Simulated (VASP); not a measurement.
# PbF2 (Fm-3m) in VASP: a series of runs

PbF2 is run at these levels: HSE06, PBE+D3(BJ); tasks: single point.

Program: VASP 6.6.1. These are calculated values, not measurements. Logs are shortened: lines on timing, memory, paths and dates and some standing lists are left out, and cuts for length are marked.

## Step 1: The cell of the first run

The structure is cubic, space group Fm-3m (No. 225). The conventional cell has a = 5.892 Å, b = 5.892 Å, c = 5.892 Å, α = 90.00°, β = 90.00°, γ = 90.00°. Within 3.4 Å of Pb (site symmetry m-3m) lie 8 F at 2.55 Å. Within 3.4 Å of F (site symmetry -43m) lie 4 Pb at 2.55 Å and 6 F at 2.95 Å.

## Step 2: Single point, HSE06, non-collinear spin, zero start, spin-orbit coupling

Input file POSCAR:

```
PbF2
1.0
    0.0000000000      2.9458076056      2.9458076056
    2.9458076056      0.0000000000      2.9458076056
    2.9458076056      2.9458076056      0.0000000000
Pb F
1 2
Direct
    0.0000000000      0.0000000000      0.0000000000
    0.2500000000      0.2500000000      0.2500000000
    0.7500000000      0.7500000000      0.7500000000
```

Input file INCAR.step1:

```
SYSTEM = PbF2
ALGO = Normal
EDIFF = 1E-5
ENCUT = 520
GGA = PE
GGA_COMPAT = .FALSE.
ISIF = 2
ISMEAR = 0
KPAR = 2
LASPH = .TRUE.
LCHARG = .FALSE.
LORBIT = 11
LORBMOM = .TRUE.
LREAL = .FALSE.
LSORBIT = .TRUE.
LWAVE = .TRUE.
MAGMOM = 0 0 0 0 0 0 0 0 0
NBANDS = 41
NELM = 150
PREC = Accurate
SIGMA = 0.01
```

Input file INCAR.step2:

```
SYSTEM = PbF2
ALGO = Normal
EDIFF = 1E-7
ENCUT = 520
GGA = PE
GGA_COMPAT = .FALSE.
HFSCREEN = 0.2079
ISIF = 2
ISMEAR = 0
ISTART = 1
KPAR = 2
LASPH = .TRUE.
LCHARG = .FALSE.
LHFCALC = .TRUE.
LORBIT = 11
LORBMOM = .TRUE.
LREAL = .FALSE.
LSORBIT = .TRUE.
LWAVE = .FALSE.
MAGMOM = 0 0 0 0 0 0 0 0 0
NBANDS = 41
NELM = 150
PREC = Accurate
PRECFOCK = Normal
SIGMA = 0.01
```

Input file KPOINTS:

```
k-points
0
G
  4 4 4
  0 0 0
```

Potentials or basis: VASP PAW PBE potentials, release 64 (Pb_d, F).

On the command line:

```
> cat potpaw_PBE.64/Pb_d/POTCAR potpaw_PBE.64/F/POTCAR > POTCAR
> cp INCAR.step1 INCAR
> mpirun -np 2 vasp_ncl > vasp.out
> cp INCAR.step2 INCAR
> mpirun -np 2 vasp_ncl > vasp.out
```

OUTCAR:

```text
SYSTEM = PbF2
   EDIFF = 1E-7
   ENCUT = 520
   GGA = PE
   HFSCREEN = 0.2079
   ISIF = 2
   ISMEAR = 0
   ISTART = 1
   LASPH = .TRUE.
   LHFCALC = .TRUE.
   LORBIT = 11
   LREAL = .FALSE.
   LSORBIT = .TRUE.
   NELM = 150
   PREC = Accurate
   PRECFOCK = Normal

 ion  position               nearest neighbor table
   1  0.000  0.000  0.000-   3 2.55   3 2.55   3 2.55   2 2.55   2 2.55   2 2.55   3 2.55   2 2.55

   2  0.250  0.250  0.250-   1 2.55   1 2.55   1 2.55   1 2.55
   3  0.750  0.750  0.750-   1 2.55   1 2.55   1 2.55   1 2.55

  LATTYP: Found a face centered cubic cell.
 ALAT       =     5.8916152112

  Lattice vectors:

 A1 = (   0.0000000000,   2.9458076056,   2.9458076056)
 A2 = (   2.9458076056,   0.0000000000,   2.9458076056)
 A3 = (   2.9458076056,   2.9458076056,   0.0000000000)

Analysis of symmetry for initial positions (statically):
=====================================================================
 Subroutine PRICEL returns:
 Original cell was already a primitive cell.

 Routine SETGRP: Setting up the symmetry group for a
 face centered cubic supercell.

 Subroutine GETGRP returns: Found 48 space group operations
 (whereof 48 operations were pure point group operations)
 out of a pool of 48 trial point group operations.

The static configuration has the point symmetry O_h .

Analysis of symmetry for dynamics (positions and initial velocities):
=====================================================================
 Subroutine PRICEL returns:
 Original cell was already a primitive cell.

 Routine SETGRP: Setting up the symmetry group for a
 face centered cubic supercell.

 Subroutine GETGRP returns: Found 48 space group operations
 (whereof 48 operations were pure point group operations)
 out of a pool of 48 trial point group operations.

The dynamic configuration has the point symmetry O_h .

Analysis of structural, dynamic, and magnetic symmetry:
=====================================================================
 Subroutine PRICEL returns:
 Original cell was already a primitive cell.

 Routine SETGRP: Setting up the symmetry group for a
 face centered cubic supercell.

 Subroutine GETGRP returns: Found 48 space group operations
 (whereof 48 operations were pure point group operations)
 out of a pool of 48 trial point group operations.

The overall configuration has the point symmetry O_h .

 Subroutine INISYM returns: Found 48 space group operations
 (whereof 48 operations are pure point group operations),
 and found     1 'primitive' translations

----------------------------------------------------------------------------------------

                                     Primitive cell

  volume of cell :      51.1262

  direct lattice vectors                    reciprocal lattice vectors
[... 507 lines left out ...]
    total drift:                                0.000001      0.000001      0.000002

  FREE ENERGIE OF THE ION-ELECTRON SYSTEM (eV)
  ---------------------------------------------------
  free  energy   TOTEN  =       -18.0706268236 eV

  energy  without entropy=      -18.0706268236  energy(sigma->0) =      -18.07062682

 orbital moment (x)

 # of ion     p       d       tot
 ----------------------------------------
  1         0.000  -0.000  -0.000
  2         0.000   0.000   0.000
  3         0.000   0.000   0.000
 ----------------------------------------
            0.000  -0.000   0.000

 orbital moment (y)

 # of ion     p       d       tot
 ----------------------------------------
  1         0.000   0.000   0.000
  2         0.000   0.000   0.000
  3         0.000   0.000   0.000
 ----------------------------------------
            0.000   0.000   0.000

 orbital moment (z)

 # of ion     p       d       tot
 ----------------------------------------
  1         0.000  -0.000  -0.000
  2         0.000   0.000   0.000
  3         0.000   0.000   0.000
 ----------------------------------------
            0.000  -0.000   0.000

 Spin-Orbit-Coupling matrix elements

 Ion:    1  E_soc:     -0.5009380
 l=   1
     0.0000000    -0.0199091    -0.0199091
    -0.0199091     0.0000000    -0.0199091
    -0.0199091    -0.0199091     0.0000000
 l=   2
     0.0000000    -0.0125724     0.0000000    -0.0125725    -0.0510081
    -0.0125724     0.0000000    -0.0382561    -0.0125725    -0.0127520
     0.0000000    -0.0382561     0.0000000    -0.0382561     0.0000000
    -0.0125725    -0.0125725    -0.0382561     0.0000000    -0.0127520
    -0.0510081    -0.0127520     0.0000000    -0.0127520     0.0000000
 l=   3
     0.0000000     0.0000000     0.0000000     0.0000000     0.0000000     0.0000000     0.0000000
     0.0000000     0.0000000     0.0000000     0.0000000     0.0000000     0.0000000     0.0000000
     0.0000000     0.0000000     0.0000000     0.0000000     0.0000000     0.0000000     0.0000000
     0.0000000     0.0000000     0.0000000     0.0000000     0.0000000     0.0000000     0.0000000
[... 29 lines left out ...]
 l=   2
     0.0000000     0.0000000     0.0000000     0.0000000     0.0000000
     0.0000000     0.0000000     0.0000000     0.0000000     0.0000000
     0.0000000     0.0000000     0.0000000     0.0000000     0.0000000
     0.0000000     0.0000000     0.0000000     0.0000000     0.0000000
     0.0000000     0.0000000     0.0000000     0.0000000     0.0000000
 l=   3
     0.0000000     0.0000000     0.0000000     0.0000000     0.0000000     0.0000000     0.0000000
     0.0000000     0.0000000     0.0000000     0.0000000     0.0000000     0.0000000     0.0000000
     0.0000000     0.0000000     0.0000000     0.0000000     0.0000000     0.0000000     0.0000000
     0.0000000     0.0000000     0.0000000     0.0000000     0.0000000     0.0000000     0.0000000
     0.0000000     0.0000000     0.0000000     0.0000000     0.0000000     0.0000000     0.0000000
     0.0000000     0.0000000     0.0000000     0.0000000     0.0000000     0.0000000     0.0000000
     0.0000000     0.0000000     0.0000000     0.0000000     0.0000000     0.0000000     0.0000000

 total charge

# of ion       s       p       d       tot
------------------------------------------
    1        1.593   0.253   9.873  11.720
    2        1.750   4.368   0.000   6.118
    3        1.750   4.368   0.000   6.118
--------------------------------------------------
tot          5.093   8.990   9.873  23.956

 magnetization (x)

# of ion       s       p       d       tot
------------------------------------------
    1        0.000   0.000   0.000   0.000
    2       -0.000  -0.000   0.000  -0.000
    3       -0.000  -0.000   0.000  -0.000
--------------------------------------------------
tot         -0.000  -0.000   0.000  -0.000

 magnetization (y)

# of ion       s       p       d       tot
------------------------------------------
    1        0.000   0.000   0.000   0.000
    2        0.000   0.000   0.000   0.000
    3       -0.000   0.000   0.000  -0.000
--------------------------------------------------
tot          0.000   0.000   0.000   0.000

 magnetization (z)

# of ion       s       p       d       tot
------------------------------------------
    1        0.000  -0.000  -0.000  -0.000
    2       -0.000   0.000   0.000  -0.000
    3        0.000   0.000   0.000   0.000
--------------------------------------------------
tot          0.000  -0.000  -0.000  -0.000
```

OSZICAR.step1:

```text
N       E                     dE             d eps       ncg     rms          rms(c)
DAV:   1     0.373543151448E+03    0.37354E+03   -0.13732E+04   656   0.160E+03
DAV:   2     0.355653806456E+02   -0.33798E+03   -0.31218E+03   712   0.465E+02
DAV:   3    -0.141464213396E+02   -0.49712E+02   -0.48432E+02   760   0.197E+02
DAV:   4    -0.163771012519E+02   -0.22307E+01   -0.22265E+01   775   0.452E+01
DAV:   5    -0.164487753784E+02   -0.71674E-01   -0.71656E-01   943   0.782E+00    0.792E+00
DAV:   6    -0.145821091764E+02    0.18667E+01   -0.55604E+00   982   0.241E+01    0.259E+00
DAV:   7    -0.145900524997E+02   -0.79433E-02   -0.48904E-01   717   0.448E+00    0.154E+00
DAV:   8    -0.145913450031E+02   -0.12925E-02   -0.10921E-01   682   0.386E+00    0.591E-01
DAV:   9    -0.145869760134E+02    0.43690E-02   -0.15710E-02   968   0.126E+00    0.106E-01
DAV:  10    -0.145880135913E+02   -0.10376E-02   -0.13792E-03   738   0.296E-01    0.721E-02
DAV:  11    -0.145881509880E+02   -0.13740E-03   -0.10039E-04   749   0.945E-02    0.192E-02
DAV:  12    -0.145881588185E+02   -0.78305E-05   -0.96020E-06   654   0.323E-02
   1 F= -.14588159E+02 E0= -.14588159E+02  d E =-.832066E-28  mag=    -0.0000     0.0000    -0.0000
```

It took 32 min on 2 MPI ranks of Intel Xeon Platinum 8259CL at 2.50GHz (Skylake/Cascade Lake), shared host; peak memory 0.43 GiB.

What came out:

```
Free energy                                           : -18.0706 eV
Pressure                                              : 2.1 GPa
Net moment                                            : 0.00 μB per cell
Valence electrons inside the program's atomic spheres : Pb 11.72; F 6.12
```

Moments on the atoms (μB; x, y, z):
```
Pb  0.00 0.00 0.00
F   0.00 0.00 0.00
F   0.00 0.00 0.00
```

Caveat: the k points lie up to 0.46 Å⁻¹ apart; the PAW data sets were made with another functional, which shifts forces and pressure a little.

## Step 3: Single point, PBE+D3(BJ)

This run uses another cell than the first one, of 17.66 Å³/atom.

Input file INCAR:

```
PREC = Accurate
ENCUT = 520
EDIFF = 1E-7
ISMEAR = -1
SIGMA = 0.02
LREAL = False
LASPH = True
NELM = 80
ALGO = Normal
ISIF = 2
LWAVE = False
LCHARG = False
GGA = PE
IVDW = 12
NBANDS = 21
```

Input file KPOINTS:

```
Automatic mesh
0
Gamma
  6 6 6
```

Input file POSCAR:

```
PbF2
1.0
    0.0000000000      2.9811326741      2.9811326741
    2.9811326741      0.0000000000      2.9811326741
    2.9811326741      2.9811326741      0.0000000000
Pb F
1 2
Direct
    0.0000000000      0.0000000000      0.0000000000
    0.2500000000      0.2500000000      0.2500000000
    0.7500000000      0.7500000000      0.7500000000
```

Potentials or basis: VASP PAW PBE potentials, release 64 (Pb_d, F).

On the command line:

```
> cat potpaw_PBE.64/Pb_d/POTCAR potpaw_PBE.64/F/POTCAR > POTCAR
> mpirun -np 1 vasp_std > vasp.out
```

Wall time 16 s (1 thread of AMD EPYC 7R13 (Zen 3), shared host); peak memory 0.16 GiB.

Results (log left out):

- Free energy: -14.7988 eV
- Pressure: -0.2 GPa
- Band gap on the k mesh: 4.44 eV (least direct gap 4.56 eV)
- Dispersion energy per atom: -0.151 eV

Levels at points of the mesh, in eV from the valence-band top:
```
           k point  band 10  band 11  band 12  band 13  band 14  band 15  band 16  band 17  band 18  band 19
(0.00, 0.00, 0.00)    -2.34    -2.34    -1.85    -1.85    -1.85     6.78     6.78     6.78    10.61    15.13
(0.50, 0.00, 0.00)    -2.53    -2.53    -2.02    -2.02     0.00     5.05     7.63     7.63    13.21    13.73
(0.50, 0.50, 0.00)    -3.39    -1.44    -1.44    -1.44    -0.13     4.44     7.85     7.85     9.02    14.14
```

Caveat: spin-orbit coupling is left out, which moves the levels of the heavy elements.
